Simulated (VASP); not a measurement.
A run of VASP 6.6.1 is set up as follows.

POSCAR

```
Si
1.0
   -2.4025781503      2.4025781503      1.3467577299
    2.4025781503     -2.4025781503      1.3467577299
    2.4025781503      2.4025781503     -1.3467577299
Si
2
Direct
    0.5000000000      0.5000000000      0.0000000000
    0.2500000000      0.7500000000      0.5000000000
```

Contents of INCAR.step1:

```
  ALGO = Normal
  EDIFF = 1E-5
  ENCUT = 520
  GGA = PE
  ISIF = 2
  ISMEAR = -1
  LASPH = True
  LREAL = False
  LWAVE = True
  NBANDS = 11
  NELM = 80
  PREC = Accurate
  SIGMA = 0.05
```

The input INCAR.step2:

```
  AEXX = 0.25
  ALGO = Normal
  EDIFF = 1E-7
  ENCUT = 520
  GGA = PE
  ISIF = 2
  ISMEAR = -1
  ISTART = 1
  LASPH = True
  LCHARG = True
  LELF = True
  LHFCALC = True
  LREAL = False
  LVHAR = True
  LWAVE = False
  NBANDS = 11
  NELM = 80
  PREC = Accurate
  PRECFOCK = Normal
  SIGMA = 0.05
```

File KPOINTS:

```
k-points
0
Gamma
  8 8 8
```

Potentials or basis: VASP PAW PBE potentials, release 64 (Si).

The run is started by

```sh
$ cat potpaw_PBE.64/Si/POTCAR > POTCAR
$ cp INCAR.step1 INCAR
$ mpirun -np 1 vasp_std > vasp.out
$ cp INCAR.step2 INCAR
$ mpirun -np 1 vasp_std > vasp.out
```

Problem. What does it give for the band gap on the k mesh?

Solution. Zero (bands 4 and 5 overlap by 6.61 eV).

Problem. Estimate the pressure.

Solution. -4.0 GPa.

Stress tensor (GPa, compression positive):
```
-4.81  0.00  0.00
 0.00 -4.81  0.00
 0.00  0.00 -2.50
```

Caveat: the cell stands under tension; the PAW data sets were made with another functional, which shifts forces and pressure a little.

The PBE0 single point behind this (2 atoms in its input) took 2.5 h on one MPI rank of AMD EPYC 9755. The host was shared with other jobs, which can slow a run.
